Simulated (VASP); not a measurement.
ZrTiN2:

```
Zr Ti N
1.0
     1.57391    0.90870    5.11815
    -1.57391    0.90870    5.11815
     0.00000   -1.81740    5.11815
Zr Ti N
1 1 2
Cartesian
  0.0000 0.0000 7.6772
  0.0000 0.0000 0.0000
  0.0000 0.0000 11.4187
  0.0000 0.0000 3.9357
```

* Program: VASP 6.6.1
* Task: relaxation of volume and atoms at fixed shape
* Functional: r2SCAN
* Potentials or basis: VASP PAW PBE potentials, release 64 (Zr_sv, Ti_sv, N)
* Cutoff: 600 eV
* k mesh: 8 × 8 × 8
* Occupations: gaussian, width 0.05 eV
* Spin: no spin polarisation

At the start: pressure -4.1 GPa; volume 10.98 Å³/atom.

Task: Where does the relaxation end?

Result: Over 6 steps the energy falls by 2.9 meV/atom and the volume is 10.82 Å³/atom (-1.5 %); space group R-3m (No. 166, to 0.1 Å) before and after.

Step by step:
| step | energy change (eV) | largest force (eV/Å) | pressure (GPa) | volume (Å³) |
| --- | --- | --- | --- | --- |
| 1 | 0.0000 | 0.2461 | -4.11 | 43.92 |
| 2 | 0.0147 | 0.0444 | 7.65 | 42.15 |
| 3 | -0.0103 | 0.1407 | 0.26 | 43.22 |
| 4 | -0.0103 | 0.1385 | 0.33 | 43.20 |
| 5 | -0.0116 | 0.0484 | 0.19 | 43.25 |
| 6 | -0.0118 | 0.0003 | 0.10 | 43.28 |

Final structure:
```
CELL_PARAMETERS angstrom
1.56621 0.90425 5.09310
-1.56621 0.90425 5.09310
0.00000 -1.80850 5.09310
ATOMIC_POSITIONS crystal
Zr 0.50000 0.50000 0.50000
Ti 0.00000 0.00000 0.00000
N 0.74462 0.74462 0.74462
N 0.25538 0.25538 0.25538
```

Caveat: the PAW data sets were made with another functional, which shifts forces and pressure a little.

The r2SCAN cell relaxation behind this (4 atoms in its input) took 64 min on one MPI rank of Intel Xeon Platinum 8175M (Skylake/Cascade Lake). Command: `mpirun -np 1 vasp_std > vasp.out`. The host was shared with other jobs.
